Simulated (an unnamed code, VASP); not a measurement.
One calculation of Zn, two programs

```
Zn
1.0
     2.51370    0.00000    0.00000
     0.00000    2.51370    0.00000
     0.00000    0.00000    2.51370
Zn
1
Direct
  0.00000 0.00000 0.00000
```

Alike in both runs: task relaxation of cell and atoms; functional PBE; k mesh 6 × 6 × 6; occupations gaussian, width 0.1 eV; no spin polarisation.

|  | VASP | unnamed code |
| --- | --- | --- |
| version | VASP 6.6.1 | unnamed code |
| potentials or method | VASP PAW PBE potentials, release 64 (Zn), cutoff 600 eV | scalar-relativistic, plane waves, PAW |
| valence electrons in the cell | 12 | 12 |

|  | VASP | unnamed code | unnamed code less VASP |
| --- | --- | --- | --- |
| gap on the k mesh at the Fermi level, each at its own relaxed structure (eV) | none | none | - |
| relaxed volume (Å³/atom) | 18.97 | 18.93 | -0.042 |
| relaxed cell length with the largest relative difference (Å) | 2.667 | 2.665 | -0.0020 |

A gap of «none» marks a metal or a gap that the smearing closes.

The k mesh is coarse, so the values compare programs but aren't converged. Noted on VASP's run: the volume moved by over 15 %.
